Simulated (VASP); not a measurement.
Al2Au: single point with LDA

The system is Al2Au.

```
CELL_PARAMETERS angstrom
4.21159 0.00000 0.00000
2.10579 3.64734 0.00000
2.10579 1.21578 3.43875
ATOMIC_POSITIONS crystal
Al 0.25000 0.25000 0.25000
Al 0.75000 0.75000 0.75000
Au 0.00000 0.00000 0.00000
```

* Program: VASP 6.6.1
* Task: single point
* Functional: LDA
* Potentials or basis: VASP PAW LDA potentials, release 64 (Al, Au)
* Cutoff: 500 eV
* k mesh: 13 × 13 × 13
* Occupations: gaussian, width 0.05 eV
* Spin: no spin polarisation
* Dipole correction: no
* Further INCAR settings: ALGO = Normal; EDIFF = 1e-06; NBANDS = 16

* Pressure: 0.2 GPa
* Band gap on the k mesh: zero (an odd number of electrons rules out a gap without spin polarisation)

Levels at points of the mesh, in eV from the Fermi level:
```
           k point  band 7  band 8  band 9  band 10  band 11  band 12
(0.00, 0.00, 0.00)    2.27    2.96    2.96     2.96     4.02     4.02
```

Run time: 34 s on 1 thread of Intel Xeon 8481C, on a shared host, peak memory 0.2 GiB.

Caveat: spin-orbit coupling is left out, which moves the levels of the heavy elements.
